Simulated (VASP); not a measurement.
# Al in VASP: single point with PBE

Aim: the single point of Al with PBE.

Everything below comes from runs of VASP 6.6.1. Logs are shortened: lines on timing, memory, paths and dates and some standing lists are left out, and cuts for length are marked.

## 1. The cell of the first run

The cell holds a slab with vacuum, 3 atoms: a = 2.920 Å, b = 2.920 Å, c = 31.455 Å, α = 90.00°, β = 90.00°, γ = 120.00°.

## 2. Single point, PBE

File INCAR:

```
ALGO = Normal ; DIPOL = 0.5 0.5 0.597
EDIFF = 1E-6 ; ENCUT = 400
GGA = PE ; GGA_COMPAT = False
IDIPOL = 3 ; ISIF = 2
ISMEAR = 1 ; LASPH = True
LCHARG = True ; LDIPOL = True
LELF = True ; LREAL = False
LVACPOTAV = True ; LVHAR = True
LWAVE = False ; NBANDS = 12
NELM = 120 ; NELMDL = -8
PREC = Accurate ; SIGMA = 0.1
```

File KPOINTS:

```
k-points
0
Gamma
  15 15 1
```

File POSCAR:

```
Al
1.0
    1.4602435473      2.5292160153      0.0000000000
   -2.9204870946      0.0000000000      0.0000000000
    0.0000000000      0.0000000000     31.4552398463
Al
3
Direct
    0.3333333333      0.6666666667      0.5232631042
    0.0000000000      1.0000000000      0.5975446209
    0.6666666667      0.3333333333      0.6711750335
```

Potentials or basis: VASP PAW PBE potentials, release 64 (Al).

The run is started by

```
$ cat potpaw_PBE.64/Al/POTCAR > POTCAR
$ mpirun -np 1 vasp_std > vasp.out
```

OUTCAR:

```text
EDIFF = 1E-6
   ENCUT = 400
   GGA = PE
   ISIF = 2
   ISMEAR = 1
   LASPH = True
   LREAL = False
   NELM = 120
   NELMDL = -8
   PREC = Accurate

 ion  position               nearest neighbor table
   1  0.333  0.667  0.523-   2 2.88   2 2.88   2 2.88
   2  0.000  0.000  0.598-   3 2.86   3 2.86   3 2.86   1 2.88   1 2.88   1 2.88
   3  0.667  0.333  0.671-   2 2.86   2 2.86   2 2.86

  LATTYP: Found a hexagonal cell.
 ALAT       =     2.9204870946
 C/A-ratio  =    10.7705457439

  Lattice vectors:

 A1 = (   1.4602435473,   2.5292160153,   0.0000000000)
 A2 = (  -2.9204870946,   0.0000000000,   0.0000000000)
 A3 = (   0.0000000000,   0.0000000000,  31.4552398463)

Analysis of symmetry for initial positions (statically):
=====================================================================
 Subroutine PRICEL returns:
 Original cell was already a primitive cell.

 Routine SETGRP: Setting up the symmetry group for a
 hexagonal supercell.

 Subroutine GETGRP returns: Found  6 space group operations
 (whereof  6 operations were pure point group operations)
 out of a pool of 24 trial point group operations.

The static configuration has the point symmetry C_3v.

Analysis of symmetry for dynamics (positions and initial velocities):
=====================================================================
 Subroutine PRICEL returns:
 Original cell was already a primitive cell.

 Routine SETGRP: Setting up the symmetry group for a
 hexagonal supercell.

 Subroutine GETGRP returns: Found  6 space group operations
 (whereof  6 operations were pure point group operations)
 out of a pool of 24 trial point group operations.

The dynamic configuration has the point symmetry C_3v.

 Subroutine INISYM returns: Found  6 space group operations
 (whereof  6 operations are pure point group operations),
 and found     1 'primitive' translations

----------------------------------------------------------------------------------------

                                     Primitive cell

  volume of cell :     232.3455

  direct lattice vectors                    reciprocal lattice vectors
     1.460243547  2.529216015  0.000000000     0.000000000  0.395379435  0.000000000
    -2.920487095  0.000000000  0.000000000    -0.342408635  0.197689718  0.000000000
     0.000000000  0.000000000 31.455239846     0.000000000  0.000000000  0.031791206

  length of vectors
     2.920487095  2.920487095 31.455239846     0.395379435  0.395379435  0.031791206

[... 93 lines left out ...]
   NELECT =       9.0000    total number of electrons
   NUPDOWN=      -1.0000    fix difference up-down
   EMIN   =  10.00;   EMAX   =-10.00  energy-range for DOS
   EFERMI =   0.00;   METHOD = LEGACY
   ISMEAR =     1;   SIGMA  =   0.10  broadening in eV -4-tet -1-fermi 0-gaus
   EFERMI_NEDOS =   21; number of points for ismear=-14 and -15
   IALGO  =     38    algorithm
   IMIX   =      4    mixing-type and parameters
     AMIX     =   0.40;   BMIX     =  1.00
     AMIX_MAG =   1.60;   BMIX_MAG =  1.00
  volume/ion in A,a.u.               =      77.45       522.65
  Fermi-wavevector in a.u.,A,eV,Ry     =   0.553916  1.046750  4.174586  0.306823
  Thomas-Fermi vector in A             =   1.586997
   LORBIT       =      0    0 simple, 1 ext, 2 COOP (PROOUT), +10 PAW based schemes
   GGA     = PE    functional components
   LHFCALC =     F    Hartree Fock is set to
   AEXX    =    0.0000 exact exchange contribution
   IVDW    =     0    specifies the selected vdW correction
   LEPSILON=     F    determine dielectric tensor
   LRPA    =     F    only Hartree local field effects (RPA)
 non-spin polarized calculation
 Methfessel and Paxton  Order N= 1 SIGMA  =   0.10
  energy-cutoff  :      400.00
  volume of cell :      232.35
 maximum number of plane-waves:      4248
 NGX is ok and might be reduce to    20

 dipolmoment           0.000000      0.000000     -0.000268 electrons x Angstroem

 number of electron       9.0000000 magnetization

 dipolmoment           0.000000      0.000000      0.000302 electrons x Angstroem

 Free energy of the ion-electron system (eV)
  ---------------------------------------------------
  ext. energy  EPLUGINS =         0.00000000
  ---------------------------------------------------
  free energy    TOTEN  =       -10.47618643 eV

  energy without entropy =      -10.47415975  energy(sigma->0) =      -10.47551087

 E-fermi :  -1.3130     XC(G=0):  -2.8221

 val. band max:       -1.3352879340   @ k =   0.3333   0.2667   0.0000
 cond. band min:      -1.3056850927   @ k =   0.4000   0.2000   0.0000
 fundamental gap:      0.0296028413
 Fermi energy:        -1.3130149018

 k-point     1 :       0.0000    0.0000    0.0000
  band No.  band energies     occupation
      1     -11.6421      2.00000
      2      -9.9521      2.00000
      3      -7.3155      2.00000
      4      -4.2368      2.00000
      5      -0.7465     -0.00000
      6       1.6638      0.00000
      7       2.4554      0.00000
      8       2.7747      0.00000
      9       2.8781      0.00000
     10       3.7156      0.00000
     11       3.7386      0.00000
     12       5.0220      0.00000
[... 331 lines left out ...]
 k-point    24 :       0.4000    0.2000    0.0000
  band No.  band energies     occupation
      1      -5.3314      2.00000
      2      -5.3192      2.00000
      3      -3.9252      2.00000
      4      -3.4324      2.00000
      5      -1.3057      0.87631
      6      -1.1954     -0.07013
      7      -0.5080     -0.00000
      8       0.7743      0.00000
      9       1.8304      0.00000
     10       1.9344      0.00000
     11       3.3588      0.00000
     12       5.0404      0.00000

 [... further k-points ...]
[... 5 lines left out ...]
  --------------------------------------------------------------------------------------
  -------------------------------------------------------------------------------------
  Total       -2.2336980     -2.2336980     -0.1853488      0.0000000      0.0000000      0.0000000
  in kB      -15.4028405    -15.4028405     -1.2781038      0.0000000      0.0000000      0.0000000
  external PRESSURE =     -10.6945949 kB  Pullay stress =       0.0000000 kB

 VOLUME and BASIS-vectors are now :
 -----------------------------------------------------------------------------
  energy-cutoff  :      400.00
  volume of cell :      232.35
      direct lattice vectors                 reciprocal lattice vectors
     1.460243547  2.529216015  0.000000000     0.000000000  0.395379435  0.000000000
    -2.920487095  0.000000000  0.000000000    -0.342408635  0.197689718  0.000000000
     0.000000000  0.000000000 31.455239846     0.000000000  0.000000000  0.031791206

 POSITION                                       TOTAL-FORCE (eV/Angst)
 -----------------------------------------------------------------------------------
     -1.46024      0.84307     16.45937        -0.000000      0.000000      0.065887
      0.00000      0.00000     18.79591         0.000000      0.000000     -0.055140
      0.00000      1.68614     21.11197         0.000000     -0.000000     -0.010746
 -----------------------------------------------------------------------------------
    total drift:                               -0.000000     -0.000000      0.000023

  FREE ENERGIE OF THE ION-ELECTRON SYSTEM (eV)
  ---------------------------------------------------
  free  energy   TOTEN  =       -10.4761864289 eV

  energy  without entropy=      -10.4741597479  energy(sigma->0) =      -10.47551087

 vacuum level on the upper side and lower side of the slab         2.604         2.597
```

Wall time 56 s (1 thread of Intel Xeon 8481C, shared host); peak memory 0.27 GiB.

What came out:

```
Free energy            : -10.4762 eV
Largest force          : 0.066 eV/Å
Band gap on the k mesh : zero (an odd number of electrons rules out a gap without spin polarisation)
```

Forces on the atoms (eV/Å):
```
Al   0.000  0.000  0.066
Al   0.000  0.000 -0.055
Al   0.000  0.000 -0.011
```

The gap in the log of VASP goes by the Fermi energy; the results here count the filled bands.